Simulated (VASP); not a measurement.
CdF2: single point with PBEsol

CdF2:

```
CELL_PARAMETERS angstrom
0.00000 2.53603 2.53603
2.53603 0.00000 2.53603
2.53603 2.53603 0.00000
ATOMIC_POSITIONS crystal
Cd 0.00000 0.00000 0.00000
F 0.75000 0.75000 0.75000
F 0.25000 0.25000 0.25000
```

```json
{
  "Program": "VASP 6.6.1",
  "Task": "single point",
  "Functional": "PBEsol",
  "Potentials or basis": "VASP PAW PBE potentials, release 64 (Cd, F)",
  "Cutoff": "520 eV",
  "k mesh": "9 × 9 × 9",
  "Occupations": "fermi-dirac, width 0.05 eV",
  "Spin": "no spin polarisation"
}
```

```
Pressure               : 32.2 GPa
Band gap on the k mesh : 3.56 eV (least direct gap 3.73 eV)
```

Levels at points of the mesh, in eV from the valence-band top:
```
           k point  band 9  band 10  band 11  band 12  band 13  band 14  band 15  band 16  band 17  band 18
(0.00, 0.00, 0.00)   -1.54    -1.54    -0.17    -0.17    -0.17     3.56    13.26    13.26    13.26    19.01
```

Wall time 15 s on 1 thread of Intel(R) Xeon(R) Platinum 8488C (Sapphire Rapids), with other jobs on the host, peak memory 0.15 GiB.

Caveat: the cell stands under pressure; the PAW data sets were made with another functional, which shifts forces and pressure a little; an odd mesh through Γ misses points on the zone boundary, where band edges can lie.
